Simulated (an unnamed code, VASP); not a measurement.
## One calculation of Ti3Ge2, two programs

```xyz
5
Lattice="4.4551 0.0000 0.0000 -2.2275 3.8582 0.0000 0.0000 0.0000 5.2602" Properties=species:S:1:pos:R:3 pbc="T T T"
Ti    0.0000    0.0000    0.0000
Ti    0.0000    2.5721    1.4115
Ti    2.2275    1.2861    3.8487
Ge    0.0000    2.5721    4.0205
Ge    2.2275    1.2861    1.2397
```

Change from the starting cell: species swapped into the Al3Cu2 type (P-3m1, No. 164).

Alike in both runs: functional PBE; k mesh 6 × 6 × 4; occupations gaussian, width 0.1 eV; no spin polarisation.

The unnamed code relaxed the structure, and its values are those at the end. VASP's run is a single point on that final structure, the one shown.

|  | VASP | unnamed code |
| --- | --- | --- |
| version | VASP 6.6.1 | unnamed code |
| potentials or method | VASP PAW PBE potentials, release 64 (Ti_sv, Ge_d) | scalar-relativistic, plane waves, PAW |
| plane-wave cutoff (eV) | 520 | 420 |
| valence electrons in the cell | 64 | 64 |

|  | VASP | unnamed code | unnamed code less VASP |
| --- | --- | --- | --- |
| gap on the k mesh at the Fermi level (eV) | none | none | - |
| pressure (GPa) | -0.2 | -0.2 | -0.04 |
| rms of the force components (eV/Å) | 0.003 | 0.004 | +0.0013 |

A gap of «none» marks a metal or a gap that the smearing closes.

Run times:

|  | unnamed code | VASP |
| --- | --- | --- |
| wall time | 122 s | not given |
| run on | 1 thread | 1 core |
| processor | AMD EPYC (Zen 3) | AMD EPYC 9R45 (Zen 5) |
| launch command | `dft run input.yaml --threads 1 --pin off --max-ram 2560MiB --backend cpu --events-out ev --progress --plain --runs-dir out` | `mpirun -np 1 vasp_std > vasp.out` |

Each time is that of a single run on a host shared with other jobs, which can slow it. The unnamed code's time covers its whole relaxation, of 10 steps. The unnamed code was a development build.
